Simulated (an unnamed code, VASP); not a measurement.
Sc2Al in VASP and in the unnamed code

The input POSCAR:

```
Sc2Al
1.0
    4.8926114005      0.0000000000      0.0000000000
   -2.4463057002      4.2371257637      0.0000000000
    0.0000000000      0.0000000000      6.1614205700
Sc Al
4 2
Direct
    0.0000000000      0.0000000000      0.0000000000
    0.0000000000      0.0000000000      0.5000000000
    0.3333333333      0.6666666667      0.7500000000
    0.6666666667      0.3333333333      0.2500000000
    0.3333333333      0.6666666667      0.2500000000
    0.6666666667      0.3333333333      0.7500000000
```

INCAR.step1

```
SYSTEM = Sc2Al
  PREC = Accurate
  ENCUT = 520
  ISMEAR = 1
  SIGMA = 0.05
  LREAL = .FALSE.
  LASPH = .TRUE.
  NELM = 60
  NBANDS = 34
  GGA = PE
  ALGO = Normal
  EDIFF = 1E-4
  LWAVE = .TRUE.
  LCHARG = .FALSE.
```

The input INCAR.step2:

```
SYSTEM = Sc2Al
  PREC = Accurate
  ENCUT = 520
  EDIFF = 1E-7
  ISMEAR = 1
  SIGMA = 0.05
  LREAL = .FALSE.
  LASPH = .TRUE.
  NELM = 60
  ALGO = Normal
  ISIF = 2
  LWAVE = .FALSE.
  LCHARG = .TRUE.
  METAGGA = R2SCAN
  LMIXTAU = .TRUE.
  LELF = .TRUE.
  LVHAR = .TRUE.
  NBANDS = 34
  ISTART = 1
```

Contents of KPOINTS:

```
regular mesh
0
G
  12 12 6
  0 0 0
```

Input for the unnamed code:

```yaml
crystal:
  lattice:
    - [4.8926114005, 0.0, 0.0]
    - [-2.4463057002, 4.2371257637, 0.0]
    - [0.0, 0.0, 6.16142057]
  atoms:
    - { symbol: Sc, position: [0.0, 0.0, 0.0] }
    - { symbol: Sc, position: [0.0, 0.0, 0.5] }
    - { symbol: Sc, position: [0.3333333333, 0.6666666667, 0.75] }
    - { symbol: Sc, position: [0.6666666667, 0.3333333333, 0.25] }
    - { symbol: Al, position: [0.3333333333, 0.6666666667, 0.25] }
    - { symbol: Al, position: [0.6666666667, 0.3333333333, 0.75] }
basis:
  ecutwfc: 500
kpoints:
  mp_grid: { grid: [12, 12, 6] }
hamiltonian:
  xc: r2scan
scf:
  occupations: { method: methfessel_paxton, width: 0.05 }
output:
  forces: true
  stress: true
  eigenvalues: true
```

Alike in both runs: task single point; functional r2SCAN; k mesh 12 × 12 × 6; occupations methfessel-paxton of order 1, width 0.05 eV; no spin polarisation.

```csv
,VASP,unnamed code
version,VASP 6.6.1,unnamed code
potentials or method,"VASP PAW PBE potentials, release 64 (Sc_sv, Al)","scalar-relativistic, plane waves, PAW"
plane-wave cutoff (eV),520,500
valence electrons in the cell,50,50
```

```tsv
	VASP	unnamed code	unnamed code less VASP
gap on the k mesh at the Fermi level (eV)	none	none	-
pressure (GPa)	0.1	-0.1	-0.19
traceless stress, the component that is largest in VASP (GPa)	0.04	0.06	+0.022
```

VASP's potentials were made for PBE, not for r2SCAN. A gap of «none» marks a metal or a gap that the smearing closes. The functional is the same, so the differences come from potentials, cutoffs and numerics.

How long it took:

- unnamed code: 48 s of wall time on 1 thread of an Intel Xeon Platinum 8259CL (Skylake/Cascade Lake), started by `dft run input.yaml --threads 1 --pin off --max-ram 2560MiB --backend cpu --events-out ev --progress --plain --runs-dir out`.

Each run was timed once on a host shared with other jobs, which can slow it. A run may also have computed things that aren't shown. The unnamed code was a development build. These times show the scale of the cost.
